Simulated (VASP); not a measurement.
Write the native input for VASP 6.6.1 that does the following.

```
Task                   : single point
Functional             : PBEsol
Potentials or basis    : VASP PAW PBE potentials, release 64 (O, Mg)
Cutoff                 : 520 eV
k mesh                 : 1 × 1 × 1, shifted
Occupations            : fermi-dirac, width 0.05 eV
Spin                   : no spin polarisation
Dipole correction      : no
Further INCAR settings : LREAL = Auto; ALGO = Normal; EDIFF = 1e-07; NBANDS = 166; ISYM = 0
```

The structure of MgO lies in POSCAR:

```
MgO
1.0
    8.4288080000      0.0000000000      0.0000000000
    0.0000000000      8.4288080000      0.0000000000
    0.0000000000      0.0000000000      8.4288080000
O Mg
32 32
Direct
    0.2500000000      0.0000000000      0.0000000000
    0.2500000000      0.0000000000      0.5000000000
    0.2500000000      0.5000000000      0.0000000000
    0.2500000000      0.5000000000      0.5000000000
    0.7500000000      0.0000000000      0.0000000000
    0.7500000000      0.0000000000      0.5000000000
    0.7500000000      0.5000000000      0.0000000000
    0.7500000000      0.5000000000      0.5000000000
    0.0000000000      0.2500000000      0.0000000000
    0.0000000000      0.2500000000      0.5000000000
    0.0000000000      0.7500000000      0.0000000000
    0.0000000000      0.7500000000      0.5000000000
    0.5000000000      0.2500000000      0.0000000000
    0.5000000000      0.2500000000      0.5000000000
    0.5000000000      0.7500000000      0.0000000000
    0.5000000000      0.7500000000      0.5000000000
    0.0000000000      0.0000000000      0.2500000000
    0.0000000000      0.0000000000      0.7500000000
    0.0000000000      0.5000000000      0.2500000000
    0.0000000000      0.5000000000      0.7500000000
    0.5000000000      0.0000000000      0.2500000000
    0.5000000000      0.0000000000      0.7500000000
    0.5000000000      0.5000000000      0.2500000000
    0.5000000000      0.5000000000      0.7500000000
    0.2500000000      0.2500000000      0.2500000000
    0.2500000000      0.2500000000      0.7500000000
    0.2500000000      0.7500000000      0.2500000000
    0.2500000000      0.7500000000      0.7500000000
    0.7500000000      0.2500000000      0.2500000000
    0.7500000000      0.2500000000      0.7500000000
    0.7500000000      0.7500000000      0.2500000000
    0.7500000000      0.7500000000      0.7500000000
    0.0000000000      0.0000000000      0.0000000000
    0.0000000000      0.0000000000      0.5000000000
    0.0000000000      0.5000000000      0.0000000000
    0.0000000000      0.5000000000      0.5000000000
    0.5000000000      0.0000000000      0.0000000000
    0.5000000000      0.0000000000      0.5000000000
    0.5000000000      0.5000000000      0.0000000000
    0.5000000000      0.5000000000      0.5000000000
    0.2500000000      0.2500000000      0.0000000000
    0.2500000000      0.2500000000      0.5000000000
    0.2500000000      0.7500000000      0.0000000000
    0.2500000000      0.7500000000      0.5000000000
    0.7500000000      0.2500000000      0.0000000000
    0.7500000000      0.2500000000      0.5000000000
    0.7500000000      0.7500000000      0.0000000000
    0.7500000000      0.7500000000      0.5000000000
    0.2500000000      0.0000000000      0.2500000000
    0.2500000000      0.0000000000      0.7500000000
    0.2500000000      0.5000000000      0.2500000000
    0.2500000000      0.5000000000      0.7500000000
    0.7500000000      0.0000000000      0.2500000000
    0.7500000000      0.0000000000      0.7500000000
    0.7500000000      0.5000000000      0.2500000000
    0.7500000000      0.5000000000      0.7500000000
    0.0000000000      0.2500000000      0.2500000000
    0.0000000000      0.2500000000      0.7500000000
    0.0000000000      0.7500000000      0.2500000000
    0.0000000000      0.7500000000      0.7500000000
    0.5000000000      0.2500000000      0.2500000000
    0.5000000000      0.2500000000      0.7500000000
    0.5000000000      0.7500000000      0.2500000000
    0.5000000000      0.7500000000      0.7500000000
```

One way to write it, as run:

INCAR

```
PREC = Accurate
ENCUT = 520
EDIFF = 1E-7
ISMEAR = -1
SIGMA = 0.05
LREAL = Auto
LASPH = T
NELM = 60
ALGO = Normal
ISIF = 2
LWAVE = F
LCHARG = F
GGA = PS
NBANDS = 166
ISYM = 0
```

KPOINTS

```
Automatic mesh
0
Gamma
  1 1 1
  0.25 0.25 0.25
```

Potentials or basis: VASP PAW PBE potentials, release 64 (O, Mg).

Run with:

```console
$ cat potpaw_PBE.64/O/POTCAR potpaw_PBE.64/Mg/POTCAR > POTCAR
$ mpirun -np 1 vasp_std > vasp.out
```

It gave:

```yaml
Pressure: -0.5 GPa
Band_gap_on_the_k_mesh: 5.64 eV
```

Caveat: the PAW data sets were made with another functional, which shifts forces and pressure a little; a shifted mesh leaves out Γ, where band edges can lie.

It took 20 min on 1 thread of Intel(R) Xeon(R) Platinum 8259CL CPU @ 2.50GHz (Skylake/Cascade Lake), with other jobs on the host, peak memory 0.69 GiB.
